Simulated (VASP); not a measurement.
# In16AgO24 (a cell with a defect) in VASP: notebook, part 2 of 2

VASP 6.6.1. Earlier steps stand in the parts before.

### 4 Single point, PBE

INCAR reads:

```
SYSTEM = In16AgO24
PREC     = Accurate       ! precision mode
ENCUT    = 520            ! plane-wave cutoff, eV
EDIFF    = 1E-6           ! SCF threshold, eV
ISMEAR   = -1             ! smearing method
SIGMA    = 0.01           ! smearing width, eV
LREAL    = Auto         
LASPH    = .True.         ! aspherical terms in the spheres
NELM     = 120            ! most SCF steps
ALGO     = Normal         ! electronic algorithm
ISIF     = 2              ! what is computed and relaxed
LWAVE    = .False.        ! write WAVECAR
LCHARG   = .True.         ! write CHGCAR
GGA      = PE             ! functional
LELF     = .True.         ! ELF
LVHAR    = .True.       
NELECT   = 362.0        
NBANDS   = 208            ! bands
GGA_COMPAT= .False.
```

KPOINTS reads:

```
Automatic mesh
0
Gamma
  1 1 1
  0 0 0
```

POSCAR reads:

```
In16AgO24
1.0
   -5.1442825100      5.1442825100      5.1442825100
    5.1442825100     -5.1442825100      5.1442825100
    5.1442825100      5.1442825100     -5.1442825100
In O Ag
16 24 1
Direct
    0.2903165791      0.5333713681      0.7528329738
    0.7160799378      0.4628826266      0.2477547642
    0.0049957404      0.5048756547      0.0032798549
    0.0038367838      0.0043720383      0.5048961629
    0.7533957345      0.2896857817      0.5333979996
    0.2482994465      0.7154591516      0.4629163533
    0.7811927110      0.0592732805      0.7492575481
    0.2124711265      0.9617676499      0.2480176774
    0.5339626070      0.7527759202      0.2897211607
    0.7498299311      0.7805517081      0.0593063269
    0.5054791402      0.0032515710      0.0044310358
    0.4657620369      0.4651460131      0.4651923753
    0.2485903520      0.2118759026      0.9618057504
    0.4634803776      0.2476754528      0.7154942391
    0.9623705522      0.2479791881      0.2119053528
    0.0598735585      0.7492149765      0.7806318942
    0.5338589968      0.7754171728      0.5414025172
    0.7760179369      0.5413519756      0.5333006099
    0.5077721713      0.2345376634      0.9628159982
    0.7731735169      0.7293639089      0.2809262511
    0.2219340594      0.4511582510      0.4590828741
    0.2737868687      0.0029652337      0.0434126624
    0.4517665963      0.4590473007      0.2213741173
    0.9547147713      0.7266697528      1.0012206736
    0.7364469180      0.2281834246      0.2721804250
    0.9633775926      0.5071811268      0.2345550614
    0.2351220987      0.9627635128      0.5072135900
    0.0439868922      0.2731806617      0.0030007100
    0.0445523743      0.4963201370      0.7676228886
    0.7272647824      1.0012156195      0.9541197418
    0.2727527109      0.7358440157      0.2282292035
    1.0018159947      0.9541039961      0.7267198084
    0.7299779887      0.2808739600      0.7726018142
    0.2814793894      0.7725665323      0.7294148392
    0.2287983791      0.2721403806      0.7358568455
    0.4969367439      0.7675708891      0.0439663840
    0.0035575418      0.0433539565      0.2731963101
    0.7681842885      0.0439268255      0.4963646524
    0.5419827730      0.5332566776      0.7754262120
    0.4596415526      0.2213149254      0.4511984899
    0.7646153749      0.7640198594      0.7640458105
```

Launch:

```sh
> cat potpaw_PBE.64/In_d/POTCAR potpaw_PBE.64/O/POTCAR potpaw_PBE.64/Ag/POTCAR > POTCAR
> mpirun -np 1 vasp_gam > vasp.out
```

It took 9.7 min on 1 thread of Intel Xeon 8259CL, shared host; peak memory 0.7 GiB.

Results (log left out):

- Free energy: -228.5610 eV
- Largest force: 0.040 eV/Å

Forces in eV/Å, atoms in the order of the input:
```
In   0.007 -0.001  0.001
In  -0.009 -0.006 -0.003
In  -0.005  0.005 -0.008
In  -0.002 -0.004  0.004
In  -0.001  0.002 -0.011
In  -0.005 -0.004 -0.009
In  -0.026  0.008 -0.015
In   0.002  0.000  0.005
In  -0.007 -0.004  0.000
In  -0.025 -0.020  0.015
In  -0.004 -0.009  0.004
In   0.019  0.006  0.005
In   0.007  0.009 -0.001
In  -0.005 -0.001 -0.010
In   0.004  0.005  0.006
In   0.001 -0.021 -0.017
O    0.005  0.035 -0.010
O    0.035 -0.009  0.005
O   -0.001  0.003  0.003
O    0.004  0.017 -0.009
O    0.014 -0.004 -0.013
O    0.018  0.004 -0.002
O   -0.003 -0.012  0.016
O   -0.007 -0.034  0.015
O   -0.001  0.006 -0.002
O    0.005 -0.001  0.002
O    0.005  0.002 -0.001
O    0.000  0.016  0.003
O   -0.004  0.008 -0.013
O   -0.035  0.014 -0.007
O   -0.003 -0.002  0.003
O    0.014 -0.007 -0.036
O    0.018 -0.010  0.002
O   -0.008  0.004  0.018
O    0.007 -0.004 -0.003
O    0.008 -0.012 -0.004
O    0.004  0.000  0.018
O   -0.014 -0.005  0.009
O   -0.010  0.006  0.033
O   -0.012  0.015 -0.004
Ag   0.009  0.008  0.008
```

Levels at points of the mesh, in eV from the Fermi level:
```
           k point  band 179  band 180  band 181  band 182  band 183  band 184
(0.00, 0.00, 0.00)     -0.60     -0.21     -0.21      0.20      4.02      4.25
```

Caveat: the k points lie up to 0.86 Å⁻¹ apart, too coarse for converged energies, forces and pressures; the cell carries a net charge on a neutralising background, which shifts energy and pressure; the cell is charged against a uniform background, so pressure and absolute levels hang on convention; spin-orbit coupling is left out, which moves the levels of the heavy elements.

### 5 Single point, PBE

INCAR reads:

```
PREC = Accurate
ENCUT = 520
EDIFF = 1E-6
ISMEAR = -1
SIGMA = 0.01
LREAL = Auto
LASPH = True
NELM = 120
ALGO = Normal
ISIF = 2
LWAVE = False
LCHARG = False
GGA = PE
NELECT = 362.0
NBANDS = 208
GGA_COMPAT = False
```

KPOINTS reads:

```
regular mesh
0
Gamma
  1 1 1
```

POSCAR reads:

```
In16AgO24
1.0
   -5.1442825100      5.1442825100      5.1442825100
    5.1442825100     -5.1442825100      5.1442825100
    5.1442825100      5.1442825100     -5.1442825100
In O Ag
16 24 1
Direct
    0.2832759471      0.5359617196      0.7482786944
    0.7180061540      0.4668559698      0.2535684029
    0.0020858108      0.4973334950     -0.0037258840
    0.0043677617      0.0001243128      0.4979991855
    0.7528874031      0.2853088836      0.5394581255
    0.2248691626      0.6891981521      0.4418780453
    0.8124409948      0.0309913967      0.7517309737
    0.2164012178      0.9629400194      0.2532163616
    0.5387866033      0.7488004386      0.2892293526
    0.7552327254      0.7837493357      0.0382744337
    0.5026824431     -0.0009513474      0.0372008146
    0.5016359415      0.4996228327      0.4969089460
    0.2590186284      0.2184403749      0.9677038519
    0.4708018067      0.2769163624      0.7198489766
    0.9657795796      0.2426815591      0.2113732086
    0.0348719184      0.7465041029      0.7857562240
    0.5493992592      0.7717006195      0.5469839564
    0.7743944840      0.5434867729      0.5384994884
    0.5108849475      0.2412080786      0.9680459793
    0.7754549818      0.7273297088      0.2668010548
    0.2264720100      0.4513739274      0.4571626841
    0.2726515306      0.0069763859      0.0501339107
    0.4586940930      0.4627259478      0.2290682904
    0.9582372256      0.7262554093      0.9940225853
    0.7406996005      0.2290700399      0.2801374141
    0.9516198791      0.4911442937      0.2206975410
    0.2286729000      0.9523011208      0.5003187510
    0.0503585290      0.2704580274      0.0048296337
    0.0389786136      0.4913027220      0.7653642646
    0.7367351992      0.9908134886      0.9597570682
    0.2729410753      0.7288894015      0.2277738436
    1.0105609460      0.9558401955      0.7286265855
    0.7300129790      0.2730126110      0.7743227539
    0.2604696568      0.7650089186      0.7258154063
    0.2313007689      0.2752733734      0.7334302680
    0.4947799805      0.7610643452      0.0421294903
    0.0104069907      0.0430234925      0.2730947411
    0.7728291540      0.0393989832      0.4979293021
    0.5459096569      0.5501171435      0.7717862486
    0.4623156865      0.2287817587      0.4575962723
    0.5026171278      0.9989819747      0.7385175664
```

Launch:

```sh
> cat potpaw_PBE.64/In_d/POTCAR potpaw_PBE.64/O/POTCAR potpaw_PBE.64/Ag/POTCAR > POTCAR
> mpirun -np 1 vasp_gam > vasp.out
```

Run time: 11 min. Hardware: 1 thread of Intel Xeon 8259CL, shared host; peak memory 0.7 GiB.

It converged, with:

* Free energy: -228.5615 eV
* Largest force: 0.056 eV/Å

Forces in eV/Å, atoms in the order of the input:
```
In  -0.011  0.015 -0.013
In   0.006  0.004  0.010
In   0.015  0.007  0.000
In   0.004  0.004 -0.011
In   0.006  0.007  0.011
In   0.036  0.023 -0.002
In   0.016  0.010 -0.025
In  -0.005 -0.003 -0.011
In  -0.001  0.006 -0.014
In  -0.009  0.003 -0.005
In  -0.027 -0.040  0.027
In  -0.001  0.007 -0.004
In   0.011 -0.017 -0.015
In   0.003  0.027 -0.020
In   0.004  0.016  0.014
In  -0.003 -0.006  0.000
O    0.029 -0.010 -0.004
O    0.001 -0.005  0.005
O   -0.019  0.010  0.007
O   -0.008 -0.002  0.006
O   -0.004  0.015 -0.010
O    0.006 -0.015  0.003
O   -0.004 -0.005 -0.002
O    0.000 -0.009  0.001
O   -0.004  0.009  0.017
O   -0.009 -0.022 -0.019
O    0.006  0.028  0.005
O    0.014  0.012  0.004
O   -0.004 -0.001  0.006
O    0.000 -0.016 -0.007
O    0.001 -0.011  0.018
O   -0.022  0.016  0.015
O   -0.009  0.001 -0.031
O    0.005 -0.005  0.019
O    0.009 -0.004 -0.012
O   -0.014 -0.002 -0.004
O    0.000 -0.006  0.006
O   -0.006 -0.022  0.002
O    0.018 -0.010  0.017
O   -0.023 -0.002  0.012
Ag  -0.005 -0.005  0.004
```

Levels at points of the mesh, in eV from the Fermi level:
```tsv
k point	band 177	band 178	band 179	band 180	band 181	band 182	band 183	band 184	band 185	band 186
(0.00, 0.00, 0.00)	-0.61	-0.61	-0.61	-0.21	-0.21	0.20	4.02	4.23	4.35	4.35
```

Caveat: the k points lie up to 0.86 Å⁻¹ apart, too coarse for converged energies, forces and pressures; the cell carries a net charge on a neutralising background, which shifts energy and pressure; the cell is charged against a uniform background, so pressure and absolute levels hang on convention; spin-orbit coupling is left out, which moves the levels of the heavy elements.
